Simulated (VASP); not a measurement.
# Zn4SeO3 (P3m1) in VASP: single point with PBE

Aim: the single point of Zn4SeO3 with PBE.

All numbers are computed with VASP 6.6.1; they aren't measurements. Logs are shortened: lines on timing, memory, paths and dates and some standing lists are left out, and cuts for length are marked.

## 1. The cell of the first run

Symmetry: P3m1, No. 156, trigonal system. The conventional cell has a = 3.455 Å, b = 3.455 Å, c = 11.406 Å, α = 90.00°, β = 90.00°, γ = 120.00°. Zn (site symmetry 3m) has 4 O at 2.01 to 2.07 Å within 2.7 Å. Zn (site symmetry 3m) has 3 O at 2.07 Å and 1 Se at 2.51 Å within 2.7 Å. Within 2.6 Å of Zn (site symmetry 3m) lie 4 O at 1.99 to 2.07 Å. Zn (site symmetry 3m) has 1 O at 1.96 Å and 3 Se at 2.37 Å within 2.6 Å. Se (site symmetry 3m) has 4 Zn at 2.37 to 2.51 Å within 3.1 Å. Within 2.7 Å of O (site symmetry 3m) lie 4 Zn at 2.01 to 2.07 Å. O (site symmetry 3m) has 4 Zn at 1.99 to 2.07 Å within 2.6 Å. O (site symmetry 3m) has 4 Zn at 1.96 to 2.07 Å within 2.6 Å.

## 2. Single point, PBE

INCAR

```
PREC = Accurate
ENCUT = 600
EDIFF = 1E-6
ISMEAR = 0
SIGMA = 0.15
LREAL = F
LASPH = T
NELM = 120
ALGO = Normal
ISIF = 2
LWAVE = F
LCHARG = T
GGA = PE
LELF = T
LVHAR = T
NBANDS = 46
GGA_COMPAT = F
```

KPOINTS

```
regular mesh
0
Gamma
  4 4 1
```

POSCAR

```
Zn4SeO3
1.0
    3.4549053857      0.0000000000      0.0000000000
   -1.7274526928      2.9920358317      0.0000000000
    0.0000000000      0.0000000000     11.4064636241
Zn Se O
4 1 3
Direct
    0.3333333333      0.6666666667      0.4623868218
    0.0000000000      0.0000000000      0.2379431253
    0.6666666667      0.3333333333      0.6844976979
    0.3333333333      0.6666666667      0.9065071272
    0.0000000000      0.0000000000      0.0182279830
    0.3333333333      0.6666666667      0.2857694423
    0.6666666667      0.3333333333      0.5104038448
    0.3333333333      0.6666666667      0.7342639576
```

Potentials or basis: VASP PAW PBE potentials, release 64 (Zn, Se, O).

The run is started by

```sh
$ cat potpaw_PBE.64/Zn/POTCAR potpaw_PBE.64/Se/POTCAR potpaw_PBE.64/O/POTCAR > POTCAR
$ mpirun -np 1 vasp_std > vasp.out
```

OUTCAR:

```text
PREC = Accurate
   ENCUT = 600
   EDIFF = 1E-6
   ISMEAR = 0
   LREAL = F
   LASPH = T
   NELM = 120
   ISIF = 2
   GGA = PE

 ion  position               nearest neighbor table
   1  0.333  0.667  0.462-   6 2.01   7 2.07   7 2.07   7 2.07
   2  0.000  0.000  0.238-   6 2.07   6 2.07   6 2.07   5 2.51
   3  0.667  0.333  0.684-   7 1.99   8 2.07   8 2.07   8 2.07
   4  0.333  0.667  0.907-   8 1.96   5 2.37   5 2.37   5 2.37
   5  0.000  0.000  0.018-   4 2.37   4 2.37   4 2.37   2 2.51
   6  0.333  0.667  0.286-   1 2.01   2 2.07   2 2.07   2 2.07
   7  0.667  0.333  0.510-   3 1.99   1 2.07   1 2.07   1 2.07
   8  0.333  0.667  0.734-   4 1.96   3 2.07   3 2.07   3 2.07

  LATTYP: Found a hexagonal cell.
 ALAT       =     3.4549053857
 C/A-ratio  =     3.3015270610

  Lattice vectors:

 A1 = (   3.4549053857,   0.0000000000,   0.0000000000)
 A2 = (  -1.7274526928,   2.9920358317,   0.0000000000)
 A3 = (   0.0000000000,   0.0000000000,  11.4064636241)

Analysis of symmetry for initial positions (statically):
=====================================================================
 Subroutine PRICEL returns:
 Original cell was already a primitive cell.

 Routine SETGRP: Setting up the symmetry group for a
 hexagonal supercell.

 Subroutine GETGRP returns: Found  6 space group operations
 (whereof  6 operations were pure point group operations)
 out of a pool of 24 trial point group operations.

The static configuration has the point symmetry C_3v.

Analysis of symmetry for dynamics (positions and initial velocities):
=====================================================================
 Subroutine PRICEL returns:
 Original cell was already a primitive cell.

 Routine SETGRP: Setting up the symmetry group for a
 hexagonal supercell.

 Subroutine GETGRP returns: Found  6 space group operations
 (whereof  6 operations were pure point group operations)
 out of a pool of 24 trial point group operations.

The dynamic configuration has the point symmetry C_3v.

 Subroutine INISYM returns: Found  6 space group operations
 (whereof  6 operations are pure point group operations),
 and found     1 'primitive' translations

----------------------------------------------------------------------------------------
[... 86 lines left out ...]
   EDIFFG = 0.1E-04   stopping-criterion for IOM
   NSW    =      0    number of steps for IOM
   IBRION =     -1    ionic relax: 0-MD 1-quasi-New 2-CG
   NFREE  =      0    steps in history (QN), initial steepest desc. (CG)
   ISIF   =      2    stress and relaxation
   ISYM   =      2    0-nonsym 1-usesym 2-fastsym
   POTIM  = 0.5000    time-step for ionic-motion
   TEBEG  =    0.0;   TEEND  =   0.0 temperature during run
   PSTRESS=    0.0 pullay stress
   NELECT =      72.0000    total number of electrons
   NUPDOWN=      -1.0000    fix difference up-down
   EMIN   =  10.00;   EMAX   =-10.00  energy-range for DOS
   EFERMI =   0.00;   METHOD = LEGACY
   ISMEAR =     0;   SIGMA  =   0.15  broadening in eV -4-tet -1-fermi 0-gaus
   EFERMI_NEDOS =   21; number of points for ismear=-14 and -15
   IALGO  =     38    algorithm
   IMIX   =      4    mixing-type and parameters
     AMIX     =   0.40;   BMIX     =  1.00
     AMIX_MAG =   1.60;   BMIX_MAG =  1.00
  volume/ion in A,a.u.               =      14.74        99.46
  Fermi-wavevector in a.u.,A,eV,Ry     =   1.388889  2.624620 26.245827  1.929014
  Thomas-Fermi vector in A             =   2.512972
   LORBIT       =      0    0 simple, 1 ext, 2 COOP (PROOUT), +10 PAW based schemes
   GGA     = PE    functional components
   LHFCALC =     F    Hartree Fock is set to
   AEXX    =    0.0000 exact exchange contribution
   IVDW    =     0    specifies the selected vdW correction
   LEPSILON=     F    determine dielectric tensor
   LRPA    =     F    only Hartree local field effects (RPA)
 non-spin polarized calculation
 Gauss-broadening in eV      SIGMA  =   0.15
  energy-cutoff  :      600.00
  volume of cell :      117.91
 maximum number of plane-waves:      3950
 NGX is ok and might be reduce to    28

 number of electron      72.0000009 magnetization

 Free energy of the ion-electron system (eV)
  ---------------------------------------------------
  ext. energy  EPLUGINS =         0.00000000
  ---------------------------------------------------
  free energy    TOTEN  =       -31.58067337 eV

  energy without entropy =      -31.57005883  energy(sigma->0) =      -31.57536610

 E-fermi :   3.2026     XC(G=0): -10.3184

 val. band max:        2.3487260496   @ k =   0.2500   0.0000   0.0000
 cond. band min:       3.2027333006   @ k =   0.0000   0.0000   0.0000
 fundamental gap:      0.8540072511
 Fermi energy:         3.2026414381

 k-point     1 :       0.0000    0.0000    0.0000
  band No.  band energies     occupation
      1     -16.6317      2.00000
      2     -16.2998      2.00000
      3     -16.0010      2.00000
      4     -11.5338      2.00000
      5      -4.8906      2.00000
      6      -4.7448      2.00000
[... 185 lines left out ...]
     45      10.1697      0.00000
     46      10.4904      0.00000

------------------------ aborting loop because EDIFF is reached ----------------------------------------

  FORCE on cell =-STRESS in cart. coord.  units (eV):
  Direction    XX          YY          ZZ          XY          YZ          ZX
  --------------------------------------------------------------------------------------
  -------------------------------------------------------------------------------------
  Total        0.2200897      0.2200897      0.3672542      0.0000000      0.0000000      0.0000000
  in kB        2.9905863      2.9905863      4.9902630      0.0000000      0.0000000      0.0000000
  external PRESSURE =       3.6571452 kB  Pullay stress =       0.0000000 kB

 VOLUME and BASIS-vectors are now :
 -----------------------------------------------------------------------------
  energy-cutoff  :      600.00
  volume of cell :      117.91
      direct lattice vectors                 reciprocal lattice vectors
     3.454905386  0.000000000  0.000000000     0.289443527  0.167110298  0.000000000
    -1.727452693  2.992035832  0.000000000     0.000000000  0.334220596  0.000000000
     0.000000000  0.000000000 11.406463624     0.000000000  0.000000000  0.087669591

 POSITION                                       TOTAL-FORCE (eV/Angst)
 -----------------------------------------------------------------------------------
     -0.00000      1.99469      5.27420         0.000000      0.000000      0.016286
      0.00000      0.00000      2.71409         0.000000      0.000000     -0.013018
      1.72745      0.99735      7.80770        -0.000000      0.000000      0.032781
     -0.00000      1.99469     10.34004         0.000000     -0.000000      0.038265
      0.00000      0.00000      0.20792         0.000000      0.000000      0.042337
     -0.00000      1.99469      3.25962        -0.000000     -0.000000     -0.038785
      1.72745      0.99735      5.82190         0.000000      0.000000     -0.036804
     -0.00000      1.99469      8.37536         0.000000      0.000000     -0.041062
 -----------------------------------------------------------------------------------
    total drift:                                0.000001      0.000000     -0.000517

  FREE ENERGIE OF THE ION-ELECTRON SYSTEM (eV)
  ---------------------------------------------------
  free  energy   TOTEN  =       -31.5806733706 eV

  energy  without entropy=      -31.5700588311  energy(sigma->0) =      -31.57536610
```

OSZICAR:

```text
N       E                     dE             d eps       ncg     rms          rms(c)
DAV:   1     0.731293464668E+03    0.73129E+03   -0.37332E+04   368   0.232E+03
DAV:   2     0.839494474175E+02   -0.64734E+03   -0.61478E+03   376   0.530E+02
DAV:   3    -0.306624139614E+02   -0.11461E+03   -0.11180E+03   416   0.193E+02
DAV:   4    -0.369622111984E+02   -0.62998E+01   -0.62571E+01   424   0.471E+01
DAV:   5    -0.370246468992E+02   -0.62436E-01   -0.62415E-01   420   0.493E+00    0.172E+01
DAV:   6    -0.313743897577E+02    0.56503E+01   -0.17561E+01   602   0.683E+01    0.104E+01
DAV:   7    -0.316714351823E+02   -0.29705E+00   -0.55443E+00   404   0.166E+01    0.654E+00
DAV:   8    -0.317288273965E+02   -0.57392E-01   -0.19324E+00   538   0.107E+01    0.283E+00
DAV:   9    -0.315699652540E+02    0.15886E+00   -0.50754E-01   546   0.857E+00    0.635E-01
DAV:  10    -0.315805060789E+02   -0.10541E-01   -0.15275E-01   392   0.209E+00    0.224E-01
DAV:  11    -0.315806702762E+02   -0.16420E-03   -0.36167E-03   442   0.518E-01    0.114E-01
DAV:  12    -0.315807817413E+02   -0.11147E-03   -0.45721E-04   458   0.329E-01    0.100E-01
DAV:  13    -0.315806508041E+02    0.13094E-03   -0.55486E-04   520   0.244E-01    0.176E-02
DAV:  14    -0.315806705459E+02   -0.19742E-04   -0.17545E-04   404   0.116E-01    0.105E-02
DAV:  15    -0.315806728011E+02   -0.22551E-05   -0.10325E-05   486   0.728E-02    0.686E-03
DAV:  16    -0.315806733706E+02   -0.56953E-06   -0.97862E-06   448   0.296E-02
   1 F= -.31580673E+02 E0= -.31575366E+02  d E =-.106145E-01
```

Run time: 47 s. Hardware: 1 thread of Intel Xeon 8481C, shared host; peak memory 0.26 GiB.

What came out:

| Quantity | Value |
| --- | --- |
| Free energy | -31.5807 eV |
| Pressure | 0.4 GPa |
| Largest force | 0.042 eV/Å |
| Band gap on the k mesh | zero (filled and empty bands touch) |

Forces on the atoms (eV/Å):
```
Zn   0.000  0.000  0.016
Zn   0.000  0.000 -0.013
Zn   0.000  0.000  0.033
Zn   0.000  0.000  0.038
Se   0.000  0.000  0.042
O    0.000  0.000 -0.039
O    0.000  0.000 -0.037
O    0.000  0.000 -0.041
```

Stress tensor (GPa, compression positive):
```
0.30 0.00 0.00
0.00 0.30 0.00
0.00 0.00 0.50
```

Caveat: the k points lie up to 0.55 Å⁻¹ apart; semilocal functionals underestimate gaps, and a narrow one can read as zero.

The gap in the log of VASP goes by the Fermi energy; the results here count the filled bands.